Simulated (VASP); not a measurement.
# BaSr2S3 (P6/mmm) in VASP: a series of runs

BaSr2S3 is run at these levels: PBE; tasks: relaxation of cell and atoms, single point.

All numbers are computed with VASP 6.6.1; they aren't measurements. Logs are shortened: lines on timing, memory, paths and dates and some standing lists are left out, and cuts for length are marked.

### Step 1. The cell of the first run

Symmetry: P6/mmm, No. 191, hexagonal system. The conventional cell has a = 4.272 Å, b = 4.272 Å, c = 10.837 Å, α = 90.00°, β = 90.00°, γ = 120.00°. Within 3.3 Å of Ba (site symmetry 6/mmm) lie 6 S at 2.47 Å and 2 Sr at 2.73 Å. Sr (site symmetry 6mm) has 1 S at 2.68 Å and 1 Ba at 2.73 Å within 3.5 Å. S (site symmetry -6m2) has 3 Ba at 2.47 Å and 3 S at 2.47 Å within 3.3 Å. S (site symmetry 6/mmm) has 2 Sr at 2.68 Å within 3.5 Å.

The cell was generated, and may not be a known phase.

### Step 2. Relaxation of cell and atoms, PBE

INCAR

```
SYSTEM = BaSr2S3
PREC = Accurate ; ENCUT = 500
EDIFF = 1E-7 ; ISMEAR = 0
SIGMA = 0.15 ; LREAL = .FALSE.
LASPH = .TRUE. ; NELM = 120
ALGO = Normal ; ISIF = 3
LWAVE = .FALSE. ; LCHARG = .FALSE.
GGA = PE ; IBRION = 2
NSW = 36 ; EDIFFG = -0.08
GGA_COMPAT = .FALSE. ; NELMIN = 4
```

KPOINTS

```
Automatic mesh
0
G
  3 3 1
  0 0 0
```

POSCAR

```
BaSr2S3
1.0
    4.2721898300      0.0000000000      0.0000000000
   -2.1360949100      3.6998249200      0.0000000000
    0.0000000000      0.0000000000     10.8371018900
Ba Sr S
1 2 3
Direct
    0.0000000000      0.0000000000      0.0000000000
    0.0000000000      0.0000000000      0.2522521000
    0.0000000000      0.0000000000      0.7477479000
    0.3333333300      0.6666666700      0.0000000000
    0.6666666700      0.3333333300      0.0000000000
    0.0000000000      0.0000000000      0.5000000000
```

Potentials or basis: VASP PAW PBE potentials, release 64 (Ba_sv, Sr_sv, S).

Run with:

```
> cat potpaw_PBE.64/Ba_sv/POTCAR potpaw_PBE.64/Sr_sv/POTCAR potpaw_PBE.64/S/POTCAR > POTCAR
> mpirun -np 1 vasp_std > vasp.out
```

OUTCAR:

```text
SYSTEM = BaSr2S3
   PREC = Accurate
   ENCUT = 500
   EDIFF = 1E-7
   ISMEAR = 0
   LREAL = .FALSE.
   LASPH = .TRUE.
   NELM = 120
   ISIF = 3
   GGA = PE
   IBRION = 2
   NSW = 36
   EDIFFG = -0.08
   NELMIN = 4

 ion  position               nearest neighbor table
   1  0.000  0.000  0.000-   4 2.47   5 2.47   4 2.47   5 2.47   5 2.47   4 2.47   2 2.73   3 2.73

   2  0.000  0.000  0.252-   6 2.68   1 2.73   5 3.68   4 3.68   4 3.68   5 3.68   5 3.68   4 3.68

   3  0.000  0.000  0.748-   6 2.68   1 2.73   5 3.68   4 3.68   4 3.68   5 3.68   5 3.68   4 3.68

   4  0.333  0.667  0.000-   1 2.47   5 2.47   5 2.47   1 2.47   1 2.47   5 2.47   3 3.68   2 3.68
                             3 3.68   2 3.68   3 3.68   2 3.68
   5  0.667  0.333  0.000-   1 2.47   4 2.47   4 2.47   1 2.47   1 2.47   4 2.47   3 3.68   2 3.68
                             2 3.68   3 3.68   2 3.68   3 3.68
   6  0.000  0.000  0.500-   2 2.68   3 2.68

  LATTYP: Found a hexagonal cell.
 ALAT       =     4.2721898300
 C/A-ratio  =     2.5366620682

  Lattice vectors:

 A1 = (   4.2721898300,   0.0000000000,   0.0000000000)
 A2 = (  -2.1360949100,   3.6998249200,   0.0000000000)
 A3 = (   0.0000000000,   0.0000000000,  10.8371018900)

Analysis of symmetry for initial positions (statically):
=====================================================================
 Subroutine PRICEL returns:
 Original cell was already a primitive cell.

 Routine SETGRP: Setting up the symmetry group for a
 hexagonal supercell.

 Subroutine GETGRP returns: Found 24 space group operations
 (whereof 24 operations were pure point group operations)
 out of a pool of 24 trial point group operations.

The static configuration has the point symmetry D_6h.

Analysis of symmetry for dynamics (positions and initial velocities):
=====================================================================
 Subroutine PRICEL returns:
 Original cell was already a primitive cell.

 Routine SETGRP: Setting up the symmetry group for a
 hexagonal supercell.

 Subroutine GETGRP returns: Found 24 space group operations
 (whereof 24 operations were pure point group operations)
 out of a pool of 24 trial point group operations.

The dynamic configuration has the point symmetry D_6h.

 Subroutine INISYM returns: Found 24 space group operations
 (whereof 24 operations are pure point group operations),
 and found     1 'primitive' translations

----------------------------------------------------------------------------------------

                                     Primitive cell

  volume of cell :     171.2951

  direct lattice vectors                    reciprocal lattice vectors
     4.272189830  0.000000000  0.000000000     0.234071996  0.135141530  0.000000000
    -2.136094910  3.699824920  0.000000000     0.000000000  0.270283060  0.000000000
     0.000000000  0.000000000 10.837101890     0.000000000  0.000000000  0.092275593

  length of vectors
     4.272189830  4.272189825 10.837101890     0.270283059  0.270283060  0.092275593

  position of ions in fractional coordinates (direct lattice)
     0.000000000  0.000000000  0.000000000
     0.000000000  0.000000000  0.252252100
     0.000000000  0.000000000  0.747747900
     0.333333330  0.666666670  0.000000000
     0.666666670  0.333333330  0.000000000
     0.000000000  0.000000000  0.500000000

  ion indices of the primitive-cell ions
   primitive index   ion index
                 1           1
                 2           2
                 3           3
                 4           4
                 5           5
                 6           6

----------------------------------------------------------------------------------------

 KPOINTS: Automatic mesh

Automatic generation of k-mesh.
 Grid dimensions read from file:
 generate k-points for:    3    3    1

 Generating k-lattice:

  Cartesian coordinates                     Fractional coordinates (reciprocal lattice)
     0.078023999  0.045047177  0.000000000     0.333333333  0.000000000  0.000000000
     0.000000000  0.090094353  0.000000000     0.000000000  0.333333333  0.000000000
     0.000000000  0.000000000  0.092275593     0.000000000  0.000000000  1.000000000

  Length of vectors
     0.090094353  0.090094353  0.092275593

  Shift w.r.t. Gamma in fractional coordinates (k-lattice)
     0.000000000  0.000000000  0.000000000

 Subroutine IBZKPT returns following result:
 ===========================================

 Found      3 irreducible k-points:

 Following reciprocal coordinates:
            Coordinates               Weight
  0.000000  0.000000  0.000000      1.000000
  0.333333 -0.000000  0.000000      6.000000
  0.333333  0.333333  0.000000      2.000000
   k-points           NKPTS =      3   k-points in BZ     NKDIM =      3   number of bands    NBANDS=     28
   number of dos      NEDOS =    301   number of ions     NIONS =      6
   total plane-waves  NPLWV =  81920
   dimension x,y,z NGX =    32 NGY =   32 NGZ =   80
   dimension x,y,z NGXF=    64 NGYF=   64 NGZF=  160
   ions per type =               1   2   3
   NGX,Y,Z   is equivalent  to a cutoff of  12.45, 12.45, 12.27 a.u.
   NGXF,Y,Z  is equivalent  to a cutoff of  24.90, 24.90, 24.54 a.u.
 SYSTEM =  BaSr2S3
   PREC   = accura    normal or accurate (medium, high low for compatibility)
   ISTART =      0    job   : 0-new  1-cont  2-samecut
   ICHARG =      2    charge: 1-file 2-atom 10-const
   ISPIN  =      1    spin polarized calculation?
   LNONCOLLINEAR =      F non collinear calculations
   LSORBIT =      F    spin-orbit coupling
   LASPH  =      T    aspherical Exc in radial PAW
   ENCUT  =  500.0 eV  36.75 Ry    6.06 a.u.   7.79  7.79 19.76*2*pi/ulx,y,z
   NELM   =    120;   NELMIN=  4; NELMDL= -5     # of ELM steps
   EDIFF  = 0.1E-06   stopping-criterion for ELM
   LREAL  =      F    real-space projection
   EDIFFG = -.8E-01   stopping-criterion for IOM
   NSW    =     36    number of steps for IOM
   IBRION =      2    ionic relax: 0-MD 1-quasi-New 2-CG
   NFREE  =      1    steps in history (QN), initial steepest desc. (CG)
   ISIF   =      3    stress and relaxation
   ISYM   =      2    0-nonsym 1-usesym 2-fastsym
   POTIM  = 0.5000    time-step for ionic-motion
   TEBEG  =    0.0;   TEEND  =   0.0 temperature during run
   PSTRESS=    0.0 pullay stress
   NELECT =      48.0000    total number of electrons
   NUPDOWN=      -1.0000    fix difference up-down
   EMIN   =  10.00;   EMAX   =-10.00  energy-range for DOS
   EFERMI =   0.00;   METHOD = LEGACY
   ISMEAR =     0;   SIGMA  =   0.15  broadening in eV -4-tet -1-fermi 0-gaus
   EFERMI_NEDOS =   21; number of points for ismear=-14 and -15
   IALGO  =     38    algorithm
   IMIX   =      4    mixing-type and parameters
     AMIX     =   0.40;   BMIX     =  1.00
     AMIX_MAG =   1.60;   BMIX_MAG =  1.00
  volume/ion in A,a.u.               =      28.55       192.66
  Fermi-wavevector in a.u.,A,eV,Ry     =   1.071290  2.024444 15.614886  1.147662
  Thomas-Fermi vector in A             =   2.207026
   LORBIT       =      0    0 simple, 1 ext, 2 COOP (PROOUT), +10 PAW based schemes
   GGA     = PE    functional components
   LHFCALC =     F    Hartree Fock is set to
   AEXX    =    0.0000 exact exchange contribution
   IVDW    =     0    specifies the selected vdW correction
   LEPSILON=     F    determine dielectric tensor
   LRPA    =     F    only Hartree local field effects (RPA)
 conjugate gradient relaxation of ions
 non-spin polarized calculation
 Gauss-broadening in eV      SIGMA  =   0.15
  energy-cutoff  :      500.00
  volume of cell :      171.30
 maximum number of plane-waves:      4377
 NGX is ok and might be reduce to    32

--------------------------------------- Ionic step        1  -------------------------------------------

 number of electron      47.9999996 magnetization

 Free energy of the ion-electron system (eV)
  ---------------------------------------------------
  ext. energy  EPLUGINS =         0.00000000
  ---------------------------------------------------
  free energy    TOTEN  =        -9.98225815 eV

  energy without entropy =       -9.84006459  energy(sigma->0) =       -9.91116137

 E-fermi :   3.4275     XC(G=0):  -8.6792

 val. band max:        3.4259043501   @ k =   0.0000   0.0000   0.0000
 cond. band min:       3.4452118720   @ k =   0.3333  -0.0000   0.0000
 fundamental gap:      0.0193075219
 Fermi energy:         3.4275477501

 k-point     1 :       0.0000    0.0000    0.0000
  band No.  band energies     occupation
      1     -32.9085      2.00000
      2     -32.9012      2.00000
      3     -24.9544      2.00000
      4     -15.6133      2.00000
      5     -15.0528      2.00000
      6     -14.8568      2.00000
[... 195 lines left out ...]
  FREE ENERGIE OF THE ION-ELECTRON SYSTEM (eV)
  ---------------------------------------------------
  free  energy   TOTEN  =       -19.2554341293 eV

  energy  without entropy=      -19.1801462919  energy(sigma->0) =      -19.21779021

[... ionic steps 4 to 11 ...]

--------------------------------------- Ionic step       12  -------------------------------------------

 number of electron      47.9999999 magnetization

------------------------ aborting loop because EDIFF is reached ----------------------------------------

  FORCE on cell =-STRESS in cart. coord.  units (eV):
  Direction    XX          YY          ZZ          XY          YZ          ZX
  --------------------------------------------------------------------------------------
  -------------------------------------------------------------------------------------
  Total        0.7292150      0.7292150      1.6323065      0.0000000      0.0000000     -0.0000000
  in kB        3.7488518      3.7488518      8.3915926      0.0000000      0.0000000     -0.0000000
  external PRESSURE =       5.2964321 kB  Pullay stress =       0.0000000 kB
[... 65 lines left out ...]
  energy  without entropy=      -19.9431901821  energy(sigma->0) =      -19.99244259

--------------------------------------- Ionic step       14  -------------------------------------------

 number of electron      48.0000005 magnetization

 Free energy of the ion-electron system (eV)
  ---------------------------------------------------
  ext. energy  EPLUGINS =         0.00000000
  ---------------------------------------------------
  free energy    TOTEN  =       -20.05438999 eV

  energy without entropy =      -19.95636685  energy(sigma->0) =      -20.00537842

 E-fermi :   0.3786     XC(G=0):  -6.4606

 val. band max:        0.3679848233   @ k =   0.3333  -0.0000   0.0000
 cond. band min:       0.9188967898   @ k =   0.0000   0.0000   0.0000
 fundamental gap:      0.5509119665
 Fermi energy:         0.3785622459

 k-point     1 :       0.0000    0.0000    0.0000
  band No.  band energies     occupation
      1     -36.4502      2.00000
      2     -36.4497      2.00000
      3     -26.7402      2.00000
      4     -18.4860      2.00000
      5     -18.4860      2.00000
      6     -18.4850      2.00000
[... 115 lines left out ...]
  FREE ENERGIE OF THE ION-ELECTRON SYSTEM (eV)
  ---------------------------------------------------
  free  energy   TOTEN  =       -20.0543899913 eV

  energy  without entropy=      -19.9563668544  energy(sigma->0) =      -20.00537842

 reached required accuracy - stopping structural energy minimisation
```

Wall time 6 min (1 thread of Intel Xeon 8481C, shared host); peak memory 0.28 GiB.

What came out:

- Free energy: -20.0544 eV
- Relaxed volume: 52.83 Å³/atom
- Relaxed cell: a = 5.293 Å, b = 5.293 Å, c = 13.063 Å, α = 90.00°, β = 90.00°, γ = 120.00°
- Space group after relaxing (to 0.1 Å): P6/mmm (No. 191)
- Energy gained by relaxing: 1678.7 meV/atom
- Ionic steps: 14
- Pressure after relaxing: 0.1 GPa
- Largest force after relaxing: 0.046 eV/Å
- Band gap on the k mesh: zero (bands 24 and 25 overlap by 0.83 eV)

Forces in eV/Å, atoms in the order of the input:
```
Ba   0.000  0.000  0.000
Sr   0.000  0.000  0.046
Sr   0.000  0.000 -0.046
S    0.000  0.000  0.000
S    0.000  0.000  0.000
S    0.000  0.000  0.000
```

Step by step:
```csv
step,energy change (eV),largest force (eV/Å),pressure (GPa),volume (Å³)
1,0.0000,4.1245,31.40,171.30
2,-9.0374,2.1164,-2.24,348.30
3,-9.2732,2.2985,-0.25,293.40
4,-9.2963,2.2512,-0.86,304.82
5,-9.2950,2.2634,-0.71,301.66
6,-9.6856,1.2215,0.09,296.00
7,-9.7432,0.3607,0.77,292.79
8,-9.9526,0.0694,0.56,299.70
9,-10.0446,0.1037,0.47,306.40
10,-10.0186,0.3951,0.64,319.01
11,-10.0567,0.3058,0.54,312.87
12,-10.0587,0.2841,0.53,311.65
13,-10.0594,0.3367,-0.34,322.34
14,-10.0721,0.0459,0.07,316.96
```

Final structure:
```
Ba Sr S
1.0
     5.29311    0.00000    0.00000
    -2.64656    4.58397    0.00000
     0.00000    0.00000   13.06309
Ba Sr S
1 2 3
Cartesian
  0.0000 0.0000 0.0000
  0.0000 0.0000 3.9334
  0.0000 0.0000 9.1296
  0.0000 3.0560 0.0000
  2.6466 1.5280 0.0000
  0.0000 0.0000 6.5315
```

Levels at points of the mesh, in eV from the Fermi level:
```csv
k point,band 22,band 23,band 24,band 25,band 26,band 27
"(0.00, 0.00, 0.00)",-1.00,-0.28,-0.18,0.54,0.54,1.07
```

Caveat: the k points lie up to 0.48 Å⁻¹ apart in the final cell, too coarse for converged energies and pressures of a metal; the volume moved by over 15 % at a fixed basis, so the end points are rough; spin-orbit coupling is left out, which moves the levels of the heavy elements; the relaxation stopped at a loose force limit of 0.08 eV/Å, so its end isn't a converged minimum.

### Step 3. Single point, PBE

This run uses another cell than the first one, of 31.73 Å³/atom.

INCAR

```
ALGO     = Normal         # electronic algorithm
EDIFF    = 1E-6           # SCF threshold, eV
ENCUT    = 500            # plane-wave cutoff, eV
GGA      = PE             # functional
GGA_COMPAT= False        
ISIF     = 2              # what is computed and relaxed
ISMEAR   = 0              # smearing method
LASPH    = True           # aspherical terms in the spheres
LCHARG   = True           # write CHGCAR
LELF     = True           # ELF
LREAL    = False          # projectors in reciprocal space
LVHAR    = True         
LWAVE    = False          # write WAVECAR
NBANDS   = 33             # bands
NELM     = 120            # most SCF steps
PREC     = Accurate       # precision mode
SIGMA    = 0.15           # smearing width, eV
```

KPOINTS

```
k-points
0
Gamma
  2 2 3
```

POSCAR

```
BaSr2S3
1.0
    7.4323186262      0.0000000000      0.0000000000
   -3.7161593131      6.4365767393      0.0000000000
    0.0000000000      0.0000000000      3.9797040553
Ba Sr S
1 2 3
Direct
    0.0000000000      0.0000000000      0.0000000000
    0.3333333333      0.6666666667      0.0000000000
    0.6666666667      0.3333333333      0.0000000000
    0.5000000000      0.0000000000      0.5000000000
    0.5000000000      0.5000000000      0.5000000000
    0.0000000000      0.5000000000      0.5000000000
```

Potentials or basis: VASP PAW PBE potentials, release 64 (Ba_sv, Sr_sv, S).

Run with:

```
> cat potpaw_PBE.64/Ba_sv/POTCAR potpaw_PBE.64/Sr_sv/POTCAR potpaw_PBE.64/S/POTCAR > POTCAR
> mpirun -np 1 vasp_std > vasp.out
```

Run time: 53 s. Hardware: 1 thread of Intel Xeon 8481C, shared host; peak memory 0.29 GiB.

The run converged. Its results:

```yaml
Free_energy: -26.5194 eV
Pressure: 0.3 GPa
Band_gap_on_the_k_mesh: zero (filled and empty bands touch)
```

Stress tensor (GPa, compression positive):
```
0.39 0.00 0.00
0.00 0.39 0.00
0.00 0.00 0.01
```

Levels at points of the mesh, in eV from the Fermi level:
```tsv
k point	band 20	band 21	band 22	band 23	band 24	band 25	band 26	band 27	band 28	band 29
(0.00, 0.00, 0.00)	-0.98	-0.45	-0.32	-0.32	-0.08	-0.08	0.99	1.88	1.88	3.48
(0.50, 0.00, 0.00)	-1.37	-1.00	-0.83	-0.68	-0.12	0.16	1.66	2.70	2.90	3.25
```

Caveat: the k points lie up to 0.53 Å⁻¹ apart; semilocal functionals underestimate gaps, and a narrow one can read as zero; spin-orbit coupling is left out, which moves the levels of the heavy elements.

The gap in the log of VASP goes by the Fermi energy; the results here count the filled bands.